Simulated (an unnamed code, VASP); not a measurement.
# One calculation of Y, two programs

```
CELL_PARAMETERS angstrom
0.00000 3.37230 3.37230
3.37230 0.00000 3.37230
3.37230 3.37230 0.00000
ATOMIC_POSITIONS crystal
Y 0.50000 0.50000 0.50000
Y 0.75000 0.75000 0.75000
```

Alike in both runs: task single point; functional PBE; k mesh 6 × 6 × 6; occupations gaussian, width 0.1 eV; no spin polarisation.

```csv
,VASP,unnamed code
version,VASP 6.6.1,unnamed code
potentials or method,"VASP PAW PBE potentials, release 64 (Y_sv)","scalar-relativistic, plane waves, PAW"
plane-wave cutoff (eV),500,420
valence electrons in the cell,22,22
```

|  | VASP | unnamed code | unnamed code less VASP |
| --- | --- | --- | --- |
| gap on the k mesh at the Fermi level (eV) | none | none | - |
| pressure (GPa) | 1.5 | 1.6 | +0.04 |

A gap of «none» marks a metal or a gap that the smearing closes.
